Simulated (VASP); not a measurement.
# Hf2Ti2Ge3 (R-3m) in VASP: notebook

The runs below take Hf2Ti2Ge3 through single point, relaxation of cell and atoms, with PBE.

All numbers are computed with VASP 6.6.1; they aren't measurements. Logs are shortened: lines on timing, memory, paths and dates and some standing lists are left out, and cuts for length are marked.

## Step 1: The cell of the first run

Symmetry: R-3m, No. 166, trigonal system. Conventional cell: a = 3.819 Å, b = 3.819 Å, c = 32.356 Å, α = 90.00°, β = 90.00°, γ = 120.00°. Within 3.5 Å of Hf (site symmetry 3m) lie 6 Ge at 2.68 to 2.75 Å. Ti (site symmetry 3m) has 3 Ge at 2.54 Å and 3 Ti at 2.95 Å within 3.3 Å. Ge (site symmetry -3m) has 6 Hf at 2.68 Å within 3.5 Å. Ge (site symmetry 3m) has 3 Ti at 2.54 Å and 3 Hf at 2.75 Å within 3.3 Å.

## Step 2: Single point, PBE

Contents of INCAR:

```
SYSTEM = Hf2Ti2Ge3
  PREC = Accurate
  ENCUT = 620
  EDIFF = 1E-6
  ISMEAR = 0
  SIGMA = 0.2
  LREAL = .FALSE.
  LASPH = .TRUE.
  NELM = 120
  ALGO = Normal
  ISIF = 2
  LWAVE = .FALSE.
  LCHARG = .TRUE.
  GGA = PE
  LVHAR = .TRUE.
  NBANDS = 52
  GGA_COMPAT = .FALSE.
  KPAR = 8
```

Contents of KPOINTS:

```
regular mesh
0
G
  5 5 5
  0 0 0
```

Contents of POSCAR:

```
Hf2Ti2Ge3
1.0
    1.9095126918      1.1024576648     10.7852054359
   -1.9095126918      1.1024576648     10.7852054359
    0.0000000000     -2.2049153351     10.7852054353
Hf Ti Ge
2 2 3
Direct
    0.2864146568      0.2864146568      0.2864146568
    0.7135853432      0.7135853432      0.7135853432
    0.1364481750      0.1364481750      0.1364481750
    0.8635518250      0.8635518250      0.8635518250
    0.0000000000      0.0000000000      0.0000000000
    0.4309671628      0.4309671628      0.4309671628
    0.5690328372      0.5690328372      0.5690328372
```

Potentials or basis: VASP PAW PBE potentials, release 64 (Hf_pv, Ti_sv, Ge_d).

Launch:

```
$ cat potpaw_PBE.64/Hf_pv/POTCAR potpaw_PBE.64/Ti_sv/POTCAR potpaw_PBE.64/Ge_d/POTCAR > POTCAR
$ mpirun -np 8 vasp_std > vasp.out
```

OUTCAR:

```text
SYSTEM = Hf2Ti2Ge3
   PREC = Accurate
   ENCUT = 620
   EDIFF = 1E-6
   ISMEAR = 0
   LREAL = .FALSE.
   LASPH = .TRUE.
   NELM = 120
   ISIF = 2
   GGA = PE

 ion  position               nearest neighbor table
   1  0.286  0.286  0.286-   5 2.68   5 2.68   5 2.68   7 2.75   7 2.75   7 2.75   2 3.75   2 3.75
                             2 3.75
   2  0.714  0.714  0.714-   5 2.68   5 2.68   5 2.68   6 2.75   6 2.75   6 2.75   1 3.75   1 3.75
                             1 3.75
   3  0.136  0.136  0.136-   6 2.54   6 2.54   6 2.54
   4  0.864  0.864  0.864-   7 2.54   7 2.54   7 2.54
   5  0.000  0.000  0.000-   2 2.68   1 2.68   2 2.68   2 2.68   1 2.68   1 2.68
   6  0.431  0.431  0.431-   3 2.54   3 2.54   3 2.54   2 2.75   2 2.75   2 2.75
   7  0.569  0.569  0.569-   4 2.54   4 2.54   4 2.54   1 2.75   1 2.75   1 2.75

  LATTYP: Found a trigonal (rhomboedric) cell.
 ALAT       =    11.0082836045
 COS(alpha) =     0.9398222598

  Lattice vectors:

 A1 = (   1.9095126918,   1.1024576648,  10.7852054359)
 A2 = (  -1.9095126918,   1.1024576648,  10.7852054359)
 A3 = (   0.0000000000,  -2.2049153351,  10.7852054353)

Analysis of symmetry for initial positions (statically):
=====================================================================
 Subroutine PRICEL returns:
 Original cell was already a primitive cell.

 Routine SETGRP: Setting up the symmetry group for a
 trigonal (rhombohedral) supercell.

 Subroutine GETGRP returns: Found 12 space group operations
 (whereof 12 operations were pure point group operations)
 out of a pool of 12 trial point group operations.

The static configuration has the point symmetry D_3d.

Analysis of symmetry for dynamics (positions and initial velocities):
=====================================================================
 Subroutine PRICEL returns:
 Original cell was already a primitive cell.

 Routine SETGRP: Setting up the symmetry group for a
 trigonal (rhombohedral) supercell.

 Subroutine GETGRP returns: Found 12 space group operations
 (whereof 12 operations were pure point group operations)
 out of a pool of 12 trial point group operations.

The dynamic configuration has the point symmetry D_3d.

 Subroutine INISYM returns: Found 12 space group operations
 (whereof 12 operations are pure point group operations),
 and found     1 'primitive' translations

----------------------------------------------------------------------------------------

                                     Primitive cell

  volume of cell :     136.2273

  direct lattice vectors                    reciprocal lattice vectors
     1.909512692  1.102457665 10.785205436     0.261846911  0.151177385  0.030906535
    -1.909512692  1.102457665 10.785205436    -0.261846911  0.151177385  0.030906535
     0.000000000 -2.204915335 10.785205435     0.000000000 -0.302354769  0.030906535

  length of vectors
    11.008283605 11.008283605 11.008283604     0.303930289  0.303930289  0.303930289

  position of ions in fractional coordinates (direct lattice)
     0.286414657  0.286414657  0.286414657
     0.713585343  0.713585343  0.713585343
     0.136448175  0.136448175  0.136448175
     0.863551825  0.863551825  0.863551825
     0.000000000  0.000000000  0.000000000
     0.430967163  0.430967163  0.430967163
     0.569032837  0.569032837  0.569032837

  ion indices of the primitive-cell ions
   primitive index   ion index
                 1           1
                 2           2
                 3           3
                 4           4
                 5           5
                 6           6
                 7           7

----------------------------------------------------------------------------------------

 KPOINTS: regular mesh

Automatic generation of k-mesh.
 Grid dimensions read from file:
 generate k-points for:    5    5    5

 Generating k-lattice:

  Cartesian coordinates                     Fractional coordinates (reciprocal lattice)
     0.052369382  0.030235477  0.006181307     0.200000000 -0.000000000 -0.000000000
    -0.052369382  0.030235477  0.006181307    -0.000000000  0.200000000 -0.000000000
     0.000000000 -0.060470954  0.006181307     0.000000000  0.000000000  0.200000000

  Length of vectors
     0.060786058  0.060786058  0.060786058

  Shift w.r.t. Gamma in fractional coordinates (k-lattice)
     0.000000000  0.000000000  0.000000000

 Subroutine IBZKPT returns following result:
 ===========================================

 Found     19 irreducible k-points:

 Following reciprocal coordinates:
            Coordinates               Weight
  0.000000  0.000000  0.000000      1.000000
  0.200000  0.000000 -0.000000      6.000000
  0.400000  0.000000  0.000000      6.000000
  0.200000  0.200000 -0.000000      6.000000
  0.400000  0.200000 -0.000000     12.000000
 -0.400000  0.200000  0.000000     12.000000
[... 11 lines left out ...]
  0.400000  0.400000  0.400000      2.000000
 -0.400000  0.400000  0.400000      6.000000
   k-points           NKPTS =     19   k-points in BZ     NKDIM =     19   number of bands    NBANDS=     52
   number of dos      NEDOS =    301   number of ions     NIONS =      7
   total plane-waves  NPLWV = 729000
   dimension x,y,z NGX =    90 NGY =   90 NGZ =   90
   dimension x,y,z NGXF=   180 NGYF=  180 NGZF=  180
   ions per type =               2   2   3
   NGX,Y,Z   is equivalent  to a cutoff of  13.59, 13.59, 13.59 a.u.
   NGXF,Y,Z  is equivalent  to a cutoff of  27.18, 27.18, 27.18 a.u.
 SYSTEM =  Hf2Ti2Ge3
   PREC   = accura    normal or accurate (medium, high low for compatibility)
   ISTART =      0    job   : 0-new  1-cont  2-samecut
   ICHARG =      2    charge: 1-file 2-atom 10-const
   ISPIN  =      1    spin polarized calculation?
   LNONCOLLINEAR =      F non collinear calculations
   LSORBIT =      F    spin-orbit coupling
   LASPH  =      T    aspherical Exc in radial PAW
   ENCUT  =  620.0 eV  45.57 Ry    6.75 a.u.  22.35 22.35 22.35*2*pi/ulx,y,z
   NELM   =    120;   NELMIN=  2; NELMDL= -5     # of ELM steps
   EDIFF  = 0.1E-05   stopping-criterion for ELM
   LREAL  =      F    real-space projection
   EDIFFG = 0.1E-04   stopping-criterion for IOM
   NSW    =      0    number of steps for IOM
   IBRION =     -1    ionic relax: 0-MD 1-quasi-New 2-CG
   NFREE  =      0    steps in history (QN), initial steepest desc. (CG)
   ISIF   =      2    stress and relaxation
   ISYM   =      2    0-nonsym 1-usesym 2-fastsym
   POTIM  = 0.5000    time-step for ionic-motion
   TEBEG  =    0.0;   TEEND  =   0.0 temperature during run
   PSTRESS=    0.0 pullay stress
   NELECT =      86.0000    total number of electrons
   NUPDOWN=      -1.0000    fix difference up-down
   EMIN   =  10.00;   EMAX   =-10.00  energy-range for DOS
   EFERMI =   0.00;   METHOD = LEGACY
   ISMEAR =     0;   SIGMA  =   0.20  broadening in eV -4-tet -1-fermi 0-gaus
   EFERMI_NEDOS =   21; number of points for ismear=-14 and -15
   IALGO  =     38    algorithm
   IMIX   =      4    mixing-type and parameters
     AMIX     =   0.40;   BMIX     =  1.00
     AMIX_MAG =   1.60;   BMIX_MAG =  1.00
  volume/ion in A,a.u.               =      19.46       131.33
  Fermi-wavevector in a.u.,A,eV,Ry     =   1.404385  2.653903 26.834743  1.972298
  Thomas-Fermi vector in A             =   2.526952
   LORBIT       =      0    0 simple, 1 ext, 2 COOP (PROOUT), +10 PAW based schemes
   GGA     = PE    functional components
   LHFCALC =     F    Hartree Fock is set to
   AEXX    =    0.0000 exact exchange contribution
   IVDW    =     0    specifies the selected vdW correction
   LEPSILON=     F    determine dielectric tensor
   LRPA    =     F    only Hartree local field effects (RPA)
 non-spin polarized calculation
 Gauss-broadening in eV      SIGMA  =   0.20
  energy-cutoff  :      620.00
  volume of cell :      136.23
 maximum number of plane-waves:      4799
 NGX is ok and might be reduce to    90

 number of electron      86.0000000 magnetization

 Free energy of the ion-electron system (eV)
  ---------------------------------------------------
  ext. energy  EPLUGINS =         0.00000000
  ---------------------------------------------------
  free energy    TOTEN  =       -51.32663818 eV

  energy without entropy =      -51.23838619  energy(sigma->0) =      -51.28251219

 E-fermi :   6.1262     XC(G=0): -11.2300

 val. band max:        6.1095902751   @ k =   0.4000   0.4000   0.2000
 cond. band min:       6.1389729179   @ k =  -0.4000   0.2000   0.0000
 fundamental gap:      0.0293826427
 Fermi energy:         6.1261726069

 k-point     1 :       0.0000    0.0000    0.0000
  band No.  band energies     occupation
      1     -50.6986      2.00000
      2     -50.6481      2.00000
      3     -27.0398      2.00000
      4     -26.9812      2.00000
      5     -26.9812      2.00000
      6     -26.8904      2.00000
[... 44 lines left out ...]
     51       8.1395      0.00000
     52       8.7263      0.00000

 k-point     2 :       0.2000    0.0000   -0.0000
  band No.  band energies     occupation
      1     -50.6936      2.00000
      2     -50.6515      2.00000
      3     -27.0413      2.00000
      4     -27.0073      2.00000
      5     -26.9901      2.00000
      6     -26.8907      2.00000
[... 44 lines left out ...]
     51       8.2707      0.00000
     52       8.5914      0.00000

 k-point     3 :       0.4000    0.0000    0.0000
  band No.  band energies     occupation
      1     -50.6824      2.00000
      2     -50.6601      2.00000
      3     -27.0499      2.00000
      4     -27.0396      2.00000
      5     -27.0034      2.00000
      6     -26.8836      2.00000
[... 44 lines left out ...]
     51       8.2781      0.00000
     52       8.8523      0.00000
[... 771 lines left out ...]
 k-point    18 :       0.4000    0.4000    0.4000
  band No.  band energies     occupation
      1     -50.6986      2.00000
      2     -50.6481      2.00000
      3     -27.0398      2.00000
      4     -26.9812      2.00000
      5     -26.9812      2.00000
      6     -26.8904      2.00000
[... 44 lines left out ...]
     51       7.8352      0.00000
     52       8.7285      0.00000

 k-point    19 :      -0.4000    0.4000    0.4000
  band No.  band energies     occupation
      1     -50.6936      2.00000
      2     -50.6515      2.00000
      3     -27.0413      2.00000
      4     -27.0073      2.00000
      5     -26.9901      2.00000
      6     -26.8907      2.00000
[... 44 lines left out ...]
     51       8.2954      0.00000
     52       8.8199      0.00000

------------------------ aborting loop because EDIFF is reached ----------------------------------------

  FORCE on cell =-STRESS in cart. coord.  units (eV):
  Direction    XX          YY          ZZ          XY          YZ          ZX
  --------------------------------------------------------------------------------------
  -------------------------------------------------------------------------------------
  Total       -0.0812541     -0.0812541      0.0712316      0.0000000     -0.0000000      0.0000000
  in kB       -0.9556343     -0.9556343      0.8377588      0.0000000     -0.0000000      0.0000000
  external PRESSURE =      -0.3578366 kB  Pullay stress =       0.0000000 kB

 VOLUME and BASIS-vectors are now :
 -----------------------------------------------------------------------------
  energy-cutoff  :      620.00
  volume of cell :      136.23
      direct lattice vectors                 reciprocal lattice vectors
     1.909512692  1.102457665 10.785205436     0.261846911  0.151177385  0.030906535
    -1.909512692  1.102457665 10.785205436    -0.261846911  0.151177385  0.030906535
     0.000000000 -2.204915335 10.785205435     0.000000000 -0.302354769  0.030906535

 POSITION                                       TOTAL-FORCE (eV/Angst)
 -----------------------------------------------------------------------------------
      0.00000     -0.00000      9.26712         0.000000      0.000000     -0.004023
      0.00000     -0.00000     23.08849         0.000000     -0.000000      0.004023
      0.00000     -0.00000      4.41486         0.000000     -0.000000      0.007932
      0.00000     -0.00000     27.94075         0.000000      0.000000     -0.007932
      0.00000      0.00000      0.00000         0.000000      0.000000      0.000000
      0.00000     -0.00000     13.94421         0.000000      0.000000     -0.026405
      0.00000     -0.00000     18.41141         0.000000     -0.000000      0.026405
 -----------------------------------------------------------------------------------
    total drift:                                0.000000      0.000000     -0.000000

  FREE ENERGIE OF THE ION-ELECTRON SYSTEM (eV)
  ---------------------------------------------------
  free  energy   TOTEN  =       -51.3266381839 eV

  energy  without entropy=      -51.2383861882  energy(sigma->0) =      -51.28251219
```

It took 5 min on 8 MPI ranks of AMD EPYC 9R45 (Zen 5), shared host; peak memory 1.4 GiB.

What came out:

| Property | Result |
| --- | --- |
| Free energy | -51.3266 eV |
| Pressure | 0.0 GPa |
| Largest force | 0.026 eV/Å |
| Band gap on the k mesh | zero (bands 43 and 44 overlap by 0.74 eV) |

Forces on the atoms (eV/Å):
```
Hf   0.000  0.000 -0.004
Hf   0.000  0.000  0.004
Ti   0.000  0.000  0.008
Ti   0.000  0.000 -0.008
Ge   0.000  0.000  0.000
Ge   0.000  0.000 -0.026
Ge   0.000  0.000  0.026
```

Stress tensor (GPa, compression positive):
```
-0.10  0.00  0.00
 0.00 -0.10  0.00
 0.00  0.00  0.08
```

Caveat: the k points lie up to 0.38 Å⁻¹ apart, too coarse for converged energies and pressures of a metal; spin-orbit coupling is left out, which moves the levels of the heavy elements.

[end of part 1 of 2]

The gap in the log of VASP goes by the Fermi energy; the results here count the filled bands.